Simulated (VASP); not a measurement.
# WC in VASP: a series of runs

The runs below take WC through single point, with PBEsol.

Everything below comes from runs of VASP 6.6.1. Logs are shortened: lines on timing, memory, paths and dates and some standing lists are left out, and cuts for length are marked.

### 1 The cell of the first run

The cell holds a slab with vacuum, 10 atoms: a = 2.828 Å, b = 2.898 Å, c = 26.714 Å, α = 90.00°, β = 90.00°, γ = 90.00°.

### 2 Single point, PBEsol

Contents of INCAR:

```
SYSTEM = WC
PREC     = Accurate       ! precision mode
ENCUT    = 520            ! plane-wave cutoff, eV
EDIFF    = 1E-7           ! SCF threshold, eV
ISMEAR   = 0              ! smearing method
SIGMA    = 0.1            ! smearing width, eV
LREAL    = .FALSE.        ! projectors in reciprocal space
LASPH    = .TRUE.         ! aspherical terms in the spheres
NELM     = 100            ! most SCF steps
ALGO     = Normal         ! electronic algorithm
ISIF     = 2              ! what is computed and relaxed
LWAVE    = .FALSE.        ! write WAVECAR
LCHARG   = .FALSE.        ! write CHGCAR
LDIPOL   = .TRUE.       
IDIPOL   = 3            
DIPOL    = 0.5 0.5 0.500
GGA      = PS             ! functional
NBANDS   = 56             ! bands
```

Contents of KPOINTS:

```
regular mesh
0
G
  12 12 1
  0 0 0
```

Contents of POSCAR:

```
WC
1.0
    2.8276119061      0.0000000000      0.0000000000
    0.0000000000      2.8984136656      0.0000000000
    0.0000000000      0.0000000000     26.7137993705
W C
5 5
Direct
    0.0000000000      0.5000000000      0.2807537743
    0.0000000000      0.0000000000      0.3747164425
    0.0000000000      0.5000000000      0.4686791106
    0.0000000000      0.0000000000      0.5626417788
    0.0000000000      0.5000000000      0.6566044469
    0.5000000000      0.5000000000      0.3433955531
    0.5000000000      0.0000000000      0.4373582212
    0.5000000000      0.5000000000      0.5313208894
    0.5000000000      0.0000000000      0.6252835575
    0.5000000000      0.5000000000      0.7192462257
```

Potentials or basis: VASP PAW PBE potentials, release 64 (W_sv, C).

Command:

```bash
> cat potpaw_PBE.64/W_sv/POTCAR potpaw_PBE.64/C/POTCAR > POTCAR
> mpirun -np 1 vasp_std > vasp.out
```

OUTCAR:

```text
SYSTEM = WC
   PREC = Accurate
   ENCUT = 520
   EDIFF = 1E-7
   ISMEAR = 0
   LREAL = .FALSE.
   LASPH = .TRUE.
   NELM = 100
   ISIF = 2
   GGA = PS

 ion  position               nearest neighbor table
   1  0.000  0.500  0.281-   6 2.19   6 2.19   2 2.90   2 2.90
   2  0.000  0.000  0.375-   7 2.19   7 2.19   6 2.19   6 2.19   6 2.19   6 2.19   3 2.90   3 2.90
                             1 2.90   1 2.90
   3  0.000  0.500  0.469-   7 2.19   7 2.19   7 2.19   7 2.19   8 2.19   8 2.19   2 2.90   2 2.90
                             4 2.90   4 2.90
   4  0.000  0.000  0.563-   9 2.19   9 2.19   8 2.19   8 2.19   8 2.19   8 2.19   5 2.90   5 2.90
                             3 2.90   3 2.90
   5  0.000  0.500  0.657-   9 2.19   9 2.19   9 2.19   9 2.19  10 2.19  10 2.19   4 2.90   4 2.90

   6  0.500  0.500  0.343-   2 2.19   2 2.19   2 2.19   2 2.19   1 2.19   1 2.19
   7  0.500  0.000  0.437-   2 2.19   2 2.19   3 2.19   3 2.19   3 2.19   3 2.19
   8  0.500  0.500  0.531-   4 2.19   4 2.19   4 2.19   4 2.19   3 2.19   3 2.19
   9  0.500  0.000  0.625-   4 2.19   4 2.19   5 2.19   5 2.19   5 2.19   5 2.19
  10  0.500  0.500  0.719-   5 2.19   5 2.19

  LATTYP: Found a simple orthorhombic cell.
 ALAT       =     2.8276119061
 B/A-ratio  =     1.0250394191
 C/A-ratio  =     9.4474773263

  Lattice vectors:

 A1 = (   2.8276119061,   0.0000000000,   0.0000000000)
 A2 = (   0.0000000000,   2.8984136656,   0.0000000000)
 A3 = (   0.0000000000,   0.0000000000,  26.7137993705)

Analysis of symmetry for initial positions (statically):
=====================================================================
 Subroutine PRICEL returns:
 Original cell was already a primitive cell.

 Routine SETGRP: Setting up the symmetry group for a
 simple orthorhombic supercell.

 Subroutine GETGRP returns: Found  4 space group operations
 (whereof  4 operations were pure point group operations)
 out of a pool of  8 trial point group operations.

The static configuration has the point symmetry C_2v.

Analysis of symmetry for dynamics (positions and initial velocities):
=====================================================================
 Subroutine PRICEL returns:
 Original cell was already a primitive cell.

 Routine SETGRP: Setting up the symmetry group for a
 simple orthorhombic supercell.

 Subroutine GETGRP returns: Found  4 space group operations
 (whereof  4 operations were pure point group operations)
 out of a pool of  8 trial point group operations.

The dynamic configuration has the point symmetry C_2v.

 Subroutine INISYM returns: Found  4 space group operations
 (whereof  4 operations are pure point group operations),
 and found     1 'primitive' translations

----------------------------------------------------------------------------------------

                                     Primitive cell

  volume of cell :     218.9353

  direct lattice vectors                    reciprocal lattice vectors
     2.827611906  0.000000000  0.000000000     0.353655322  0.000000000  0.000000000
     0.000000000  2.898413666  0.000000000     0.000000000  0.345016314  0.000000000
     0.000000000  0.000000000 26.713799370     0.000000000  0.000000000  0.037433837

  length of vectors
     2.827611906  2.898413666 26.713799370     0.353655322  0.345016314  0.037433837

  position of ions in fractional coordinates (direct lattice)
     0.000000000  0.500000000  0.280753774
     0.000000000  0.000000000  0.374716443
     0.000000000  0.500000000  0.468679111
     0.000000000  0.000000000  0.562641779
     0.000000000  0.500000000  0.656604447
     0.500000000  0.500000000  0.343395553
     0.500000000  0.000000000  0.437358221
     0.500000000  0.500000000  0.531320889
     0.500000000  0.000000000  0.625283557
     0.500000000  0.500000000  0.719246226

  ion indices of the primitive-cell ions
   primitive index   ion index
                 1           1
                 2           2
                 3           3
                 4           4
                 5           5
                 6           6
                 7           7
                 8           8
                 9           9
                10          10

----------------------------------------------------------------------------------------

 KPOINTS: regular mesh

Automatic generation of k-mesh.
 Grid dimensions read from file:
 generate k-points for:   12   12    1

 Generating k-lattice:

  Cartesian coordinates                     Fractional coordinates (reciprocal lattice)
     0.029471277  0.000000000  0.000000000     0.083333333  0.000000000  0.000000000
     0.000000000  0.028751360  0.000000000     0.000000000  0.083333333  0.000000000
     0.000000000  0.000000000  0.037433837     0.000000000  0.000000000  1.000000000

  Length of vectors
     0.029471277  0.028751360  0.037433837

  Shift w.r.t. Gamma in fractional coordinates (k-lattice)
     0.000000000  0.000000000  0.000000000

 Subroutine IBZKPT returns following result:
 ===========================================

 Found     49 irreducible k-points:

 Following reciprocal coordinates:
            Coordinates               Weight
  0.000000  0.000000  0.000000      1.000000
  0.083333  0.000000  0.000000      2.000000
  0.166667  0.000000  0.000000      2.000000
  0.250000  0.000000  0.000000      2.000000
  0.333333  0.000000  0.000000      2.000000
  0.416667  0.000000  0.000000      2.000000
[... 16 lines left out ...]
  0.083333  0.250000  0.000000      4.000000
  0.166667  0.250000  0.000000      4.000000
 [... further k-points ...]
   k-points           NKPTS =     49   k-points in BZ     NKDIM =     49   number of bands    NBANDS=     56
   number of dos      NEDOS =    301   number of ions     NIONS =     10
   total plane-waves  NPLWV = 115200
   dimension x,y,z NGX =    24 NGY =   24 NGZ =  200
   dimension x,y,z NGXF=    48 NGYF=   48 NGZF=  400
   ions per type =               5   5
   NGX,Y,Z   is equivalent  to a cutoff of  14.11, 13.77, 12.45 a.u.
   NGXF,Y,Z  is equivalent  to a cutoff of  28.22, 27.53, 24.89 a.u.
 SYSTEM =  WC
   PREC   = accura    normal or accurate (medium, high low for compatibility)
   ISTART =      0    job   : 0-new  1-cont  2-samecut
   ICHARG =      2    charge: 1-file 2-atom 10-const
   ISPIN  =      1    spin polarized calculation?
   LNONCOLLINEAR =      F non collinear calculations
   LSORBIT =      F    spin-orbit coupling
   LASPH  =      T    aspherical Exc in radial PAW
   ENCUT  =  520.0 eV  38.22 Ry    6.18 a.u.   5.26  5.39 49.67*2*pi/ulx,y,z
   NELM   =    100;   NELMIN=  2; NELMDL= -5     # of ELM steps
   EDIFF  = 0.1E-06   stopping-criterion for ELM
   LREAL  =      F    real-space projection
   EDIFFG = 0.1E-05   stopping-criterion for IOM
   NSW    =      0    number of steps for IOM
   IBRION =     -1    ionic relax: 0-MD 1-quasi-New 2-CG
   NFREE  =      0    steps in history (QN), initial steepest desc. (CG)
   ISIF   =      2    stress and relaxation
   ISYM   =      2    0-nonsym 1-usesym 2-fastsym
   POTIM  = 0.5000    time-step for ionic-motion
   TEBEG  =    0.0;   TEEND  =   0.0 temperature during run
   PSTRESS=    0.0 pullay stress
   NELECT =      90.0000    total number of electrons
   NUPDOWN=      -1.0000    fix difference up-down
   EMIN   =  10.00;   EMAX   =-10.00  energy-range for DOS
   EFERMI =   0.00;   METHOD = LEGACY
   ISMEAR =     0;   SIGMA  =   0.10  broadening in eV -4-tet -1-fermi 0-gaus
   EFERMI_NEDOS =   21; number of points for ismear=-14 and -15
   IALGO  =     38    algorithm
   IMIX   =      4    mixing-type and parameters
     AMIX     =   0.40;   BMIX     =  1.00
     AMIX_MAG =   1.60;   BMIX_MAG =  1.00
  volume/ion in A,a.u.               =      21.89       147.74
  Fermi-wavevector in a.u.,A,eV,Ry     =   1.217261  2.300290 20.160085  1.481724
  Thomas-Fermi vector in A             =   2.352587
   LORBIT       =      0    0 simple, 1 ext, 2 COOP (PROOUT), +10 PAW based schemes
   GGA     = PS    functional components
   LHFCALC =     F    Hartree Fock is set to
   AEXX    =    0.0000 exact exchange contribution
   IVDW    =     0    specifies the selected vdW correction
   LEPSILON=     F    determine dielectric tensor
   LRPA    =     F    only Hartree local field effects (RPA)
 non-spin polarized calculation
 Gauss-broadening in eV      SIGMA  =   0.10
  energy-cutoff  :      520.00
  volume of cell :      218.94
 maximum number of plane-waves:      5949
 NGX is ok and might be reduce to    24

 dipolmoment           0.000000      0.000000     -0.002437 electrons x Angstroem

 number of electron      90.0000000 magnetization

 dipolmoment           0.000000      0.000000      0.088972 electrons x Angstroem

 Free energy of the ion-electron system (eV)
  ---------------------------------------------------
  ext. energy  EPLUGINS =         0.00000000
  ---------------------------------------------------
  free energy    TOTEN  =      -111.29074681 eV

  energy without entropy =     -111.26561909  energy(sigma->0) =     -111.27818295

 E-fermi :   2.2399     XC(G=0):  -7.5244

 val. band max:        2.2345839514   @ k =   0.2500   0.0833   0.0000
 cond. band min:       2.2465218602   @ k =   0.1667   0.0833   0.0000
 fundamental gap:      0.0119379088
 Fermi energy:         2.2399040732

 k-point     1 :       0.0000    0.0000    0.0000
  band No.  band energies     occupation
      1     -71.9599      2.00000
      2     -71.8575      2.00000
      3     -71.7084      2.00000
      4     -71.6706      2.00000
      5     -71.6336      2.00000
      6     -36.5116      2.00000
[... 1405 lines left out ...]
     55       6.1404      0.00000
     56       6.3379      0.00000

 [... further k-points ...]

------------------------ aborting loop because EDIFF is reached ----------------------------------------

 vacuum level on the upper side and lower side of the slab       (xc-potential included)         0.821        -1.133

  FORCE on cell =-STRESS in cart. coord.  units (eV):
  Direction    XX          YY          ZZ          XY          YZ          ZX
  --------------------------------------------------------------------------------------
  -------------------------------------------------------------------------------------
  Total       -6.2113233     -6.6210670     -4.0520012      0.0000000      0.0000000      0.0000000
  in kB      -45.4547092    -48.4532304    -29.6527053      0.0000000      0.0000000      0.0000000
  external PRESSURE =     -41.1868816 kB  Pullay stress =       0.0000000 kB

 VOLUME and BASIS-vectors are now :
 -----------------------------------------------------------------------------
  energy-cutoff  :      520.00
  volume of cell :      218.94
      direct lattice vectors                 reciprocal lattice vectors
     2.827611906  0.000000000  0.000000000     0.353655322  0.000000000  0.000000000
     0.000000000  2.898413666  0.000000000     0.000000000  0.345016314  0.000000000
     0.000000000  0.000000000 26.713799370     0.000000000  0.000000000  0.037433837

 POSITION                                       TOTAL-FORCE (eV/Angst)
 -----------------------------------------------------------------------------------
      0.00000      1.44921      7.50000         0.000000      0.000000      0.911792
      0.00000      0.00000     10.01010         0.000000      0.000000      0.117860
      0.00000      1.44921     12.52020         0.000000      0.000000      0.084738
      0.00000      0.00000     15.03030         0.000000      0.000000     -0.428216
      0.00000      1.44921     17.54040         0.000000      0.000000      2.874734
      1.41381      1.44921      9.17340         0.000000      0.000000     -0.983742
      1.41381      0.00000     11.68350         0.000000      0.000000     -0.076915
      1.41381      1.44921     14.19360         0.000000      0.000000     -0.114440
      1.41381      0.00000     16.70370         0.000000      0.000000     -0.132386
      1.41381      1.44921     19.21380         0.000000      0.000000     -2.253426
 -----------------------------------------------------------------------------------
    total drift:                                0.000000      0.000000     -0.000126

  FREE ENERGIE OF THE ION-ELECTRON SYSTEM (eV)
  ---------------------------------------------------
  free  energy   TOTEN  =      -111.2907468067 eV

  energy  without entropy=     -111.2656190897  energy(sigma->0) =     -111.27818295

 vacuum level on the upper side and lower side of the slab         8.945         6.956
```

Wall time 17 min (1 thread of Intel Xeon 6975P-C (Granite Rapids), shared host); peak memory 0.6 GiB.

What came out:

* Free energy: -111.2907 eV
* Largest force: 2.875 eV/Å
* Band gap on the k mesh: zero (bands 45 and 46 overlap by 0.67 eV)

Forces on the atoms (eV/Å):
```
W    0.000  0.000  0.912
W    0.000  0.000  0.118
W    0.000  0.000  0.085
W    0.000  0.000 -0.428
W    0.000  0.000  2.875
C    0.000  0.000 -0.984
C    0.000  0.000 -0.077
C    0.000  0.000 -0.114
C    0.000  0.000 -0.132
C    0.000  0.000 -2.253
```

Levels at points of the mesh, in eV from the Fermi level:
```
           k point  band 41  band 42  band 43  band 44  band 45  band 46  band 47  band 48  band 49  band 50
(0.00, 0.00, 0.00)    -1.82    -0.93    -0.91    -0.64    -0.14     0.73     1.39     2.32     2.51     2.64
(0.50, 0.00, 0.00)    -1.34    -1.27    -0.82    -0.42    -0.31     0.03     0.36     0.73     1.59     2.58
(0.00, 0.50, 0.00)    -0.64    -0.51    -0.31    -0.22    -0.15     0.50     0.77     1.48     1.57     2.10
(0.50, 0.50, 0.00)    -0.84    -0.58    -0.29    -0.03     0.23     1.37     1.99     2.81     2.90     4.78
```

Caveat: the PAW data sets were made with another functional, which shifts forces and pressure a little; spin-orbit coupling is left out, which moves the levels of the heavy elements.

### 3 Single point, PBEsol

Contents of INCAR:

```
  ALGO = Normal
  DIPOL = 0.5 0.5 0.500
  EDIFF = 1E-6
  ENCUT = 520
  GGA = PS
  IDIPOL = 3
  ISIF = 2
  ISMEAR = 0
  LASPH = True
  LCHARG = False
  LDIPOL = True
  LREAL = False
  LWAVE = False
  NBANDS = 56
  NELM = 100
  PREC = Accurate
  SIGMA = 0.1
```

Contents of KPOINTS:

```
k-points
0
Gamma
  12 12 1
```

Contents of POSCAR:

```
WC
1.0
    2.8276119061      0.0000000000      0.0000000000
    0.0000000000      2.8984136656      0.0000000000
    0.0000000000      0.0000000000     26.7137993705
W C
5 5
Direct
    0.0000000000      0.5000000000      0.2833270110
    0.0000000000      0.0000000000      0.3757074847
    0.0000000000      0.5000000000      0.4693796572
    0.0000000000      0.0000000000      0.5631142392
    0.0000000000      0.5000000000      0.6593962603
    0.5000000000      0.5000000000      0.3426710528
    0.5000000000      0.0000000000      0.4378980571
    0.5000000000      0.5000000000      0.5316058719
    0.5000000000      0.0000000000      0.6253578026
    0.5000000000      0.5000000000      0.7115425632
```

Potentials or basis: VASP PAW PBE potentials, release 64 (W_sv, C).

Command:

```bash
> cat potpaw_PBE.64/W_sv/POTCAR potpaw_PBE.64/C/POTCAR > POTCAR
> mpirun -np 1 vasp_std > vasp.out
```

It took 17 min on 1 thread of Intel Xeon 6975P-C (Granite Rapids), shared host; peak memory 0.61 GiB.

It converged, with:

```yaml
Free_energy: -111.7837 eV
Largest_force: 0.102 eV/Å
Band_gap_on_the_k_mesh: zero (bands 45 and 46 overlap by 0.67 eV)
```

Forces on the atoms (eV/Å):
```
W    0.000  0.000 -0.067
W    0.000  0.000  0.007
W    0.000  0.000 -0.016
W    0.000  0.000  0.001
W    0.000  0.000 -0.032
C    0.000  0.000 -0.004
C    0.000  0.000 -0.001
C    0.000  0.000  0.004
C    0.000  0.000  0.006
C    0.000  0.000  0.102
```

Levels at points of the mesh, in eV from the Fermi level:
```csv
k point,band 42,band 43,band 44,band 45,band 46,band 47,band 48,band 49
"(0.00, 0.00, 0.00)",-1.29,-1.01,-0.67,0.12,0.82,1.01,2.31,2.53
"(0.50, 0.00, 0.00)",-0.97,-0.83,-0.49,-0.31,-0.01,0.35,0.68,1.57
"(0.00, 0.50, 0.00)",-0.67,-0.66,-0.22,-0.16,0.68,1.29,1.35,1.48
"(0.50, 0.50, 0.00)",-0.66,-0.21,0.12,0.38,1.39,2.08,2.93,3.01
```

Caveat: the PAW data sets were made with another functional, which shifts forces and pressure a little; spin-orbit coupling is left out, which moves the levels of the heavy elements.
